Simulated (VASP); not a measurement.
Crystal: PrAlF.

```
Pr Al F
1.0
     3.65923    0.00000    0.00000
     0.00000    3.65923    0.00000
     0.00000    0.00000    7.74692
Pr Al F
2 2 2
Direct
  0.00000 0.50000 0.65030
  0.50000 0.00000 0.34970
  0.00000 0.50000 0.08390
  0.50000 0.00000 0.91610
  0.00000 0.50000 0.33000
  0.50000 0.00000 0.67000
```

The cell was generated, and may not be a known phase.

- Program: VASP 6.6.1
- Task: relaxation of cell and atoms
- Functional: PBE
- Potentials or basis: VASP PAW PBE potentials, release 64 (Pr_3, Al, F), 4f in core
- Cutoff: 600 eV
- k mesh: 6 × 6 × 2
- Occupations: gaussian, width 0.1 eV
- Spin: no spin polarisation

At the start: pressure 10.3 GPa; volume 17.29 Å³/atom.

**Question.** Where does the relaxation end?

**Answer.** Over 30 steps the energy falls by 556.6 meV/atom and the volume is 18.82 Å³/atom (+8.8 %); space group P4/nmm (No. 129, to 0.1 Å) before and after.

Step by step:
| step | energy change (eV) | largest force (eV/Å) | pressure (GPa) | volume (Å³) |
| --- | --- | --- | --- | --- |
| 1 | 0.0000 | 2.2020 | 10.28 | 103.73 |
| 2 | -0.9889 | 1.0170 | -1.70 | 121.18 |
| 3 | -1.0092 | 0.8909 | -3.40 | 125.22 |
| 4 | -1.3229 | 0.6987 | -1.95 | 120.89 |
| 5 | -1.5530 | 0.6462 | 2.04 | 114.68 |
| 6 | -1.7303 | 0.8089 | 0.80 | 117.33 |
| 7 | -1.8819 | 0.7423 | -0.88 | 121.27 |
| 8 | -1.6899 | 1.3911 | -3.02 | 129.33 |
| 9 | -1.9014 | 0.8185 | -1.46 | 122.94 |
| 10 | -2.0449 | 1.1214 | -0.87 | 121.72 |
| 11 | -2.0875 | 1.4217 | 0.07 | 120.71 |
| 12 | -2.2258 | 1.4975 | 0.35 | 119.99 |
| 13 | -2.3354 | 2.0232 | 1.15 | 118.01 |
| 14 | -2.3559 | 1.6485 | 0.81 | 118.84 |
| 15 | -2.6652 | 1.1326 | -0.93 | 119.33 |
| 16 | -2.7849 | 0.9219 | -2.20 | 119.66 |
| 17 | -2.6846 | 1.4211 | -4.34 | 120.09 |
| 18 | -2.8107 | 1.0407 | -2.85 | 119.80 |
| 19 | -2.9926 | 0.9278 | -0.41 | 114.98 |
| 20 | -3.0557 | 0.7703 | 2.97 | 109.86 |
| 21 | -3.1680 | 0.5536 | 1.35 | 111.44 |
| 22 | -3.1989 | 0.7346 | 0.04 | 113.16 |
| 23 | -3.2624 | 0.5605 | -0.56 | 113.84 |
| 24 | -3.3073 | 0.2513 | -1.01 | 115.40 |
| 25 | -3.3123 | 0.2159 | -1.04 | 114.96 |
| 26 | -3.3322 | 0.1391 | 0.91 | 111.78 |
| 27 | -3.3326 | 0.1492 | 0.68 | 112.15 |
| 28 | -3.3377 | 0.0577 | -0.20 | 112.93 |
| 29 | -3.3388 | 0.0668 | 0.06 | 112.70 |
| 30 | -3.3398 | 0.0394 | -0.02 | 112.90 |

Final structure:
```
Pr Al F
1.0
     3.44213    0.00000    0.00000
     0.00000    3.44213    0.00000
     0.00000    0.00000    9.52898
Pr Al F
2 2 2
Cartesian
  0.0000 1.7211 6.6296
  1.7211 3.4421 2.8994
  0.0000 1.7211 0.6789
  1.7211 0.0000 8.8501
  0.0000 1.7211 4.1053
  1.7211 3.4421 5.4237
```

Caveat: the k points lie up to 0.33 Å⁻¹ apart in the final cell, too coarse for converged energies and pressures of a metal; a cell axis changed by over 15 % at a fixed basis, so the end point is rough; the run has no spin polarisation.

Cost: the PBE cell relaxation behind this (6 atoms in its input) took 31 min on one MPI rank of Intel Xeon Platinum 8375C (Ice Lake). The command was `mpirun -np 1 vasp_std > vasp.out`. The host was shared, so the time is rough.
